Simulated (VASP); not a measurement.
Write the native input for VASP 6.6.1 that does the following.

```yaml
Task: single point
Functional: PBE
Potentials_or_basis: VASP PAW PBE potentials, release 64 (Zn, Se, O)
Cutoff: 600 eV
k_mesh: 4 × 4 × 1
Occupations: gaussian, width 0.15 eV
Spin: no spin polarisation
Dipole_correction: no
Further_INCAR_settings: ALGO = Normal; EDIFF = 1e-06; NBANDS = 46
```

The structure of Zn4SeO3 lies in POSCAR:

```
Zn4SeO3
1.0
    3.4549053857      0.0000000000      0.0000000000
   -1.7274526928      2.9920358317      0.0000000000
    0.0000000000      0.0000000000     11.4064636241
Zn Se O
4 1 3
Direct
    0.3333333333      0.6666666667      0.4623868218
    0.0000000000      0.0000000000      0.2379431253
    0.6666666667      0.3333333333      0.6844976979
    0.3333333333      0.6666666667      0.9065071272
    0.0000000000      0.0000000000      0.0182279830
    0.3333333333      0.6666666667      0.2857694423
    0.6666666667      0.3333333333      0.5104038448
    0.3333333333      0.6666666667      0.7342639576
```

These files were run (other wordings do the same):

INCAR

```
PREC = Accurate
ENCUT = 600
EDIFF = 1E-6
ISMEAR = 0
SIGMA = 0.15
LREAL = F
LASPH = T
NELM = 120
ALGO = Normal
ISIF = 2
LWAVE = F
LCHARG = T
GGA = PE
LELF = T
LVHAR = T
NBANDS = 46
GGA_COMPAT = F
```

KPOINTS

```
regular mesh
0
Gamma
  4 4 1
```

Potentials or basis: VASP PAW PBE potentials, release 64 (Zn, Se, O).

The run is started by

```bash
$ cat potpaw_PBE.64/Zn/POTCAR potpaw_PBE.64/Se/POTCAR potpaw_PBE.64/O/POTCAR > POTCAR
$ mpirun -np 1 vasp_std > vasp.out
```

Results of the run:

The pressure is 0.4 GPa, the largest force is 0.042 eV/Å and the band gap on the k mesh is zero (filled and empty bands touch).

Caveat: the k points lie up to 0.55 Å⁻¹ apart; semilocal functionals underestimate gaps, and a narrow one can read as zero.

It took 47 s on 1 thread of Intel Xeon 8481C, with other jobs on the host, peak memory 0.26 GiB.
